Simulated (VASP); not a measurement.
# CoPtO2 (R-3m) in VASP: notebook

The runs below take CoPtO2 through single point, with PBE+U.

Program: VASP 6.6.1. These are calculated values, not measurements. Logs are shortened: lines on timing, memory, paths and dates and some standing lists are left out, and cuts for length are marked.

## (1) The cell of the first run

The structure is trigonal, space group R-3m (No. 166). Conventional cell: a = 2.833 Å, b = 2.833 Å, c = 17.835 Å, α = 90.00°, β = 90.00°, γ = 120.00°. Within 2.5 Å of Co (site symmetry -3m) lie 6 O at 1.91 Å. Within 2.6 Å of Pt (site symmetry -3m) lie 2 O at 1.99 Å. Within 2.6 Å of O (site symmetry 3m) lie 3 Co at 1.91 Å and 1 Pt at 1.99 Å and 3 O at 2.55 Å.

## (2) Single point, PBE+U

Input file INCAR:

```
SYSTEM = CoPtO2
PREC = Accurate
ENCUT = 520
EDIFF = 1E-6
ISMEAR = 0
SIGMA = 0.1
LREAL = .FALSE.
LASPH = .TRUE.
NELM = 150
ALGO = Normal
ISIF = 2
LWAVE = .FALSE.
LCHARG = .TRUE.
LMAXMIX = 4
LDAU = .TRUE.
LDAUTYPE = 2
LDAUL = 2 -1 -1
LDAUU = 3.32 0 0
LDAUJ = 0 0 0
LDAUPRINT = 1
GGA = PE
LELF = .TRUE.
LVHAR = .TRUE.
NBANDS = 24
```

Input file KPOINTS:

```
regular mesh
0
G
  18 18 18
  0 0 0
```

Input file POSCAR:

```
CoPtO2
1.0
    1.4164358748      0.8177796336      5.9448772252
   -1.4164358748      0.8177796336      5.9448772252
    0.0000000000     -1.6355592672      5.9448772252
Co Pt O
1 1 2
Direct
    0.5000000000      0.5000000000      0.5000000000
    0.0000000000      0.0000000000      0.0000000000
    0.8881989805      0.8881989805      0.8881989805
    0.1118010195      0.1118010195      0.1118010195
```

Potentials or basis: VASP PAW PBE potentials, release 64 (Co, Pt, O).

On the command line:

```sh
$ cat potpaw_PBE.64/Co/POTCAR potpaw_PBE.64/Pt/POTCAR potpaw_PBE.64/O/POTCAR > POTCAR
$ mpirun -np 1 vasp_std > vasp.out
```

OUTCAR:

```text
SYSTEM = CoPtO2
   PREC = Accurate
   ENCUT = 520
   EDIFF = 1E-6
   ISMEAR = 0
   LREAL = .FALSE.
   LASPH = .TRUE.
   NELM = 150
   ISIF = 2
   GGA = PE

 ion  position               nearest neighbor table
   1  0.500  0.500  0.500-   4 1.91   3 1.91   4 1.91   4 1.91   3 1.91   3 1.91
   2  0.000  0.000  0.000-   3 1.99   4 1.99
   3  0.888  0.888  0.888-   1 1.91   1 1.91   1 1.91   2 1.99
   4  0.112  0.112  0.112-   1 1.91   1 1.91   1 1.91   2 1.99

  LATTYP: Found a trigonal (rhomboedric) cell.
 ALAT       =     6.1657618620
 COS(alpha) =     0.8944519201

  Lattice vectors:

 A1 = (   1.4164358748,   0.8177796336,   5.9448772252)
 A2 = (  -1.4164358748,   0.8177796336,   5.9448772252)
 A3 = (   0.0000000000,  -1.6355592672,   5.9448772252)

Analysis of symmetry for initial positions (statically):
=====================================================================
 Subroutine PRICEL returns:
 Original cell was already a primitive cell.

 Routine SETGRP: Setting up the symmetry group for a
 trigonal (rhombohedral) supercell.

 Subroutine GETGRP returns: Found 12 space group operations
 (whereof 12 operations were pure point group operations)
 out of a pool of 12 trial point group operations.

The static configuration has the point symmetry D_3d.

Analysis of symmetry for dynamics (positions and initial velocities):
=====================================================================
 Subroutine PRICEL returns:
 Original cell was already a primitive cell.

 Routine SETGRP: Setting up the symmetry group for a
 trigonal (rhombohedral) supercell.

 Subroutine GETGRP returns: Found 12 space group operations
 (whereof 12 operations were pure point group operations)
 out of a pool of 12 trial point group operations.

The dynamic configuration has the point symmetry D_3d.

 Subroutine INISYM returns: Found 12 space group operations
 (whereof 12 operations are pure point group operations),
 and found     1 'primitive' translations

----------------------------------------------------------------------------------------

                                     Primitive cell

  volume of cell :      41.3169

  direct lattice vectors                    reciprocal lattice vectors
     1.416435875  0.817779634  5.944877225     0.352998684  0.203803885  0.056070684
    -1.416435875  0.817779634  5.944877225    -0.352998684  0.203803885  0.056070684
     0.000000000 -1.635559267  5.944877225     0.000000000 -0.407607771  0.056070684

  length of vectors
     6.165761862  6.165761862  6.165761862     0.411446250  0.411446250  0.411446250

  position of ions in fractional coordinates (direct lattice)
     0.500000000  0.500000000  0.500000000
     0.000000000  0.000000000  0.000000000
     0.888198981  0.888198981  0.888198981
     0.111801019  0.111801019  0.111801019

  ion indices of the primitive-cell ions
   primitive index   ion index
                 1           1
                 2           2
                 3           3
                 4           4

----------------------------------------------------------------------------------------

 KPOINTS: regular mesh

Automatic generation of k-mesh.
 Grid dimensions read from file:
 generate k-points for:   18   18   18

 Generating k-lattice:

  Cartesian coordinates                     Fractional coordinates (reciprocal lattice)
[... 39 lines left out ...]
 -0.277778  0.055556  0.000000     12.000000
 -0.222222  0.055556  0.000000     12.000000
 [... further k-points ...]
   k-points           NKPTS =    580   k-points in BZ     NKDIM =    580   number of bands    NBANDS=     24
   number of dos      NEDOS =    301   number of ions     NIONS =      4
   total plane-waves  NPLWV = 110592
   dimension x,y,z NGX =    48 NGY =   48 NGZ =   48
   dimension x,y,z NGXF=    96 NGYF=   96 NGZF=   96
   ions per type =               1   1   2
   NGX,Y,Z   is equivalent  to a cutoff of  12.94, 12.94, 12.94 a.u.
   NGXF,Y,Z  is equivalent  to a cutoff of  25.88, 25.88, 25.88 a.u.
 SYSTEM =  CoPtO2
   PREC   = accura    normal or accurate (medium, high low for compatibility)
   ISTART =      0    job   : 0-new  1-cont  2-samecut
   ICHARG =      2    charge: 1-file 2-atom 10-const
   ISPIN  =      1    spin polarized calculation?
   LNONCOLLINEAR =      F non collinear calculations
   LSORBIT =      F    spin-orbit coupling
   LASPH  =      T    aspherical Exc in radial PAW
   ENCUT  =  520.0 eV  38.22 Ry    6.18 a.u.  11.46 11.46 11.46*2*pi/ulx,y,z
   NELM   =    150;   NELMIN=  2; NELMDL= -5     # of ELM steps
   EDIFF  = 0.1E-05   stopping-criterion for ELM
   LREAL  =      F    real-space projection
   EDIFFG = 0.1E-04   stopping-criterion for IOM
   NSW    =      0    number of steps for IOM
   IBRION =     -1    ionic relax: 0-MD 1-quasi-New 2-CG
   NFREE  =      0    steps in history (QN), initial steepest desc. (CG)
   ISIF   =      2    stress and relaxation
   ISYM   =      2    0-nonsym 1-usesym 2-fastsym
   POTIM  = 0.5000    time-step for ionic-motion
   TEBEG  =    0.0;   TEEND  =   0.0 temperature during run
   PSTRESS=    0.0 pullay stress
   NELECT =      31.0000    total number of electrons
   NUPDOWN=      -1.0000    fix difference up-down
   EMIN   =  10.00;   EMAX   =-10.00  energy-range for DOS
   EFERMI =   0.00;   METHOD = LEGACY
   ISMEAR =     0;   SIGMA  =   0.10  broadening in eV -4-tet -1-fermi 0-gaus
   EFERMI_NEDOS =   21; number of points for ismear=-14 and -15
   IALGO  =     38    algorithm
   IMIX   =      4    mixing-type and parameters
     AMIX     =   0.40;   BMIX     =  1.00
     AMIX_MAG =   1.60;   BMIX_MAG =  1.00
  volume/ion in A,a.u.               =      10.33        69.70
  Fermi-wavevector in a.u.,A,eV,Ry     =   1.487600  2.811157 30.109079  2.212955
  Thomas-Fermi vector in A             =   2.600741
   LORBIT       =      0    0 simple, 1 ext, 2 COOP (PROOUT), +10 PAW based schemes
 LDA+U is selected, type is set to LDAUTYPE =  2
   angular momentum for each species LDAUL =     2   -1   -1
   U (eV)           for each species LDAUU =   3.3  0.0  0.0
   J (eV)           for each species LDAUJ =   0.0  0.0  0.0
   GGA     = PE    functional components
   LHFCALC =     F    Hartree Fock is set to
   AEXX    =    0.0000 exact exchange contribution
   IVDW    =     0    specifies the selected vdW correction
   LEPSILON=     F    determine dielectric tensor
   LRPA    =     F    only Hartree local field effects (RPA)
 non-spin polarized calculation
 Gauss-broadening in eV      SIGMA  =   0.10
  energy-cutoff  :      520.00
  volume of cell :       41.32
 maximum number of plane-waves:      1130
 NGX is ok and might be reduce to    48
   NGX = 23   NGY = 23   NGZ = 23

atom =   1  type =  1  l = 2

 onsite density matrix

spin component  1

  0.7808  0.0000 -0.0000  0.2661  0.0000
  0.0000  0.5868 -0.0000  0.0000  0.2661
 -0.0000 -0.0000  0.9675  0.0000 -0.0000
  0.2661  0.0000  0.0000  0.5868  0.0000
  0.0000  0.2661 -0.0000  0.0000  0.7808

spin component  2

  0.7808  0.0000 -0.0000  0.2661  0.0000
  0.0000  0.5868 -0.0000  0.0000  0.2661
 -0.0000 -0.0000  0.9675  0.0000 -0.0000
  0.2661  0.0000  0.0000  0.5868  0.0000
  0.0000  0.2661 -0.0000  0.0000  0.7808

 occupancies and eigenvectors

  o =  0.4006  v =  0.0000 -0.8193  0.0000 -0.0000  0.5734  0.0000  0.0000  0.0000  0.0000  0.0000      0.0000  0.0000  0.0000  0.0000  0.0000  0.0000  0.0000  0.0000  0.0000  0.0000
  o =  0.4006  v =  0.0000  0.0000  0.0000  0.0000  0.0000  0.0000 -0.8193  0.0000 -0.0000  0.5734      0.0000  0.0000  0.0000  0.0000  0.0000  0.0000  0.0000  0.0000  0.0000  0.0000
  o =  0.4006  v =  0.0000  0.0000  0.0000  0.0000  0.0000 -0.5734  0.0000 -0.0000  0.8193  0.0000      0.0000  0.0000  0.0000  0.0000  0.0000  0.0000  0.0000  0.0000  0.0000  0.0000
  o =  0.4006  v = -0.5734  0.0000 -0.0000  0.8193  0.0000  0.0000  0.0000  0.0000  0.0000  0.0000      0.0000  0.0000  0.0000  0.0000  0.0000  0.0000  0.0000  0.0000  0.0000  0.0000
  o =  0.9670  v =  0.0000  0.5734  0.0000 -0.0000  0.8193  0.0000  0.0000  0.0000  0.0000  0.0000      0.0000  0.0000  0.0000  0.0000  0.0000  0.0000  0.0000  0.0000  0.0000  0.0000
  o =  0.9670  v =  0.0000  0.0000  0.0000  0.0000  0.0000  0.0000  0.5734  0.0000 -0.0000  0.8193      0.0000  0.0000  0.0000  0.0000  0.0000  0.0000  0.0000  0.0000  0.0000  0.0000
  o =  0.9670  v = -0.8193  0.0000  0.0000 -0.5734 -0.0000  0.0000  0.0000  0.0000  0.0000  0.0000      0.0000  0.0000  0.0000  0.0000  0.0000  0.0000  0.0000  0.0000  0.0000  0.0000
  o =  0.9670  v =  0.0000  0.0000  0.0000  0.0000  0.0000 -0.8193  0.0000  0.0000 -0.5734 -0.0000      0.0000  0.0000  0.0000  0.0000  0.0000  0.0000  0.0000  0.0000  0.0000  0.0000
  o =  0.9675  v =  0.0000  0.0000  0.0000  0.0000  0.0000  0.0000  0.0000 -1.0000  0.0000  0.0000      0.0000  0.0000  0.0000  0.0000  0.0000  0.0000  0.0000  0.0000  0.0000  0.0000
  o =  0.9675  v =  0.0000  0.0000 -1.0000  0.0000  0.0000  0.0000  0.0000  0.0000  0.0000  0.0000      0.0000  0.0000  0.0000  0.0000  0.0000  0.0000  0.0000  0.0000  0.0000  0.0000

 number of electron      30.9999996 magnetization

 Free energy of the ion-electron system (eV)
  ---------------------------------------------------
  ext. energy  EPLUGINS =         0.00000000
  ---------------------------------------------------
  free energy    TOTEN  =       -24.40228882 eV

  energy without entropy =      -24.39923784  energy(sigma->0) =      -24.40076333

 E-fermi :   8.5600     XC(G=0): -12.6349

 val. band max:        8.5327077937   @ k =  -0.3333   0.5000   0.2778
 cond. band min:       8.6307649801   @ k =  -0.3333  -0.3333   0.1667
 fundamental gap:      0.0980571864
 Fermi energy:         8.5599739940

 k-point     1 :       0.0000    0.0000    0.0000
  band No.  band energies     occupation
      1     -12.8512      2.00000
      2     -10.9911      2.00000
      3      -1.1379      2.00000
      4       1.6155      2.00000
      5       2.1760      2.00000
      6       2.1760      2.00000
[... 637 lines left out ...]
     23      22.3246      0.00000
     24      22.8010      0.00000

 [... further k-points ...]
[... 5 lines left out ...]
  --------------------------------------------------------------------------------------
  -------------------------------------------------------------------------------------
  Total        0.8580104      0.8580104      1.2356978      0.0000000      0.0000000      0.0000000
  in kB       33.2717604     33.2717604     47.9176511      0.0000000      0.0000000      0.0000000
  external PRESSURE =      38.1537240 kB  Pullay stress =       0.0000000 kB

 VOLUME and BASIS-vectors are now :
 -----------------------------------------------------------------------------
  energy-cutoff  :      520.00
  volume of cell :       41.32
      direct lattice vectors                 reciprocal lattice vectors
     1.416435875  0.817779634  5.944877225     0.352998684  0.203803885  0.056070684
    -1.416435875  0.817779634  5.944877225    -0.352998684  0.203803885  0.056070684
     0.000000000 -1.635559267  5.944877225     0.000000000 -0.407607771  0.056070684

 POSITION                                       TOTAL-FORCE (eV/Angst)
 -----------------------------------------------------------------------------------
      0.00000      0.00000      8.91732         0.000000     -0.000000      0.000000
      0.00000      0.00000      0.00000        -0.000000     -0.000000     -0.000000
      0.00000      0.00000     15.84070        -0.000000      0.000000     -0.108110
      0.00000      0.00000      1.99393        -0.000000     -0.000000      0.108110
 -----------------------------------------------------------------------------------
    total drift:                               -0.000000      0.000000     -0.000000

  FREE ENERGIE OF THE ION-ELECTRON SYSTEM (eV)
  ---------------------------------------------------
  free  energy   TOTEN  =       -24.4022888205 eV

  energy  without entropy=      -24.3992378442  energy(sigma->0) =      -24.40076333
```

Wall time 70 min (1 thread of Oxide Virtual Turin-like, shared host); peak memory 0.77 GiB.

What came out:

- Free energy: -24.4023 eV
- Pressure: 3.8 GPa
- Largest force: 0.108 eV/Å
- Band gap on the k mesh: zero (an odd number of electrons rules out a gap without spin polarisation)

Forces on the atoms (eV/Å):
```
Co   0.000  0.000  0.000
Pt   0.000  0.000  0.000
O    0.000  0.000 -0.108
O    0.000  0.000  0.108
```

Eigenvalues of the final occupation matrices:
```
    site  spin  trace               eigenvalues
site 1 d     1   3.70  0.40 0.40 0.97 0.97 0.97
site 1 d     2   3.70  0.40 0.40 0.97 0.97 0.97
```

Caveat: the cell stands under pressure; spin-orbit coupling is left out, which moves the levels of the heavy elements; an odd number of electrons without spin polarisation forces a metal; a magnetic or distorted state may lie lower; the run has no spin polarisation; U without spin polarisation on a metal has little footing. Spin polarisation is off, so any magnetic state and its effect on volume and gap are missing.

## (3) Single point, PBE+U (10.23 Å³/atom)

This run uses another cell than the first one, of 10.23 Å³/atom.

Input file INCAR:

```
PREC = Accurate ; ENCUT = 520
EDIFF = 1E-6 ; ISMEAR = 0
SIGMA = 0.1 ; LREAL = F
LASPH = T ; NELM = 150
ALGO = Fast ; ISIF = 2
LWAVE = F ; LCHARG = F
LMAXMIX = 4 ; LDAU = T
LDAUTYPE = 2 ; LDAUL = 2 -1 -1
LDAUU = 3.32 0 0 ; LDAUJ = 0 0 0
LDAUPRINT = 1 ; GGA = PE
NBANDS = 24
```

Input file KPOINTS:

```
regular mesh
0
Gamma
  18 18 18
```

Input file POSCAR:

```
CoPtO2
1.0
    1.4110114656      0.8146478495      5.9349637337
   -1.4110114656      0.8146478495      5.9349637337
    0.0000000000     -1.6292956990      5.9349637337
Co Pt O
1 1 2
Direct
    0.5000000000      0.5000000000      0.5000000000
    0.0000000000      0.0000000000      0.0000000000
    0.8882745517      0.8882745517      0.8882745517
    0.1117254483      0.1117254483      0.1117254483
```

Potentials or basis: VASP PAW PBE potentials, release 64 (Co, Pt, O).

On the command line:

```sh
$ cat potpaw_PBE.64/Co/POTCAR potpaw_PBE.64/Pt/POTCAR potpaw_PBE.64/O/POTCAR > POTCAR
$ mpirun -np 1 vasp_std > vasp.out
```

Run time: 86 min. Hardware: 1 thread of Oxide Virtual Turin-like, shared host; peak memory 0.77 GiB.

The run converged. Its results:

```yaml
Free_energy: -24.3901 eV
Pressure: 6.1 GPa
Largest_force: 0.113 eV/Å
Band_gap_on_the_k_mesh: zero (an odd number of electrons rules out a gap without spin polarisation)
```

Forces in eV/Å, atoms in the order of the input:
```
Co   0.000  0.000  0.000
Pt   0.000  0.000  0.000
O    0.000  0.000 -0.113
O    0.000  0.000  0.113
```

Stress tensor (GPa, compression positive):
```
5.58 0.00 0.00
0.00 5.58 0.00
0.00 0.00 7.13
```

Levels at points of the mesh, in eV from the Fermi level:
```
           k point  band 12  band 13  band 14  band 15  band 16  band 17  band 18  band 19  band 20  band 21
(0.00, 0.00, 0.00)    -3.03    -3.03    -2.82    -1.59    -1.59     1.98     1.98     2.88     5.63     9.06
(0.50, 0.00, 0.00)    -2.61    -2.34    -1.37     0.08     1.22     1.41     1.50     2.56     7.25     9.99
(0.50, 0.50, 0.00)    -2.68    -2.12    -1.95     0.08     0.36     1.93     2.31     2.57     7.93     9.12
(0.50, 0.50, 0.50)    -3.08    -3.08    -2.11    -0.66    -0.66     1.56     1.56     4.19     4.60     8.85
```

Eigenvalues of the final occupation matrices:
```csv
site,spin,trace,eigenvalues
site 1 d,1,3.71,0.40 0.40 0.97 0.97 0.97
site 1 d,2,3.71,0.40 0.40 0.97 0.97 0.97
```

Caveat: the cell stands under pressure; spin-orbit coupling is left out, which moves the levels of the heavy elements; an odd number of electrons without spin polarisation forces a metal; a magnetic or distorted state may lie lower; the run has no spin polarisation; U without spin polarisation on a metal has little footing. Spin polarisation is off, so any magnetic state and its effect on volume and gap are missing.

The gap in the log of VASP goes by the Fermi energy; the results here count the filled bands.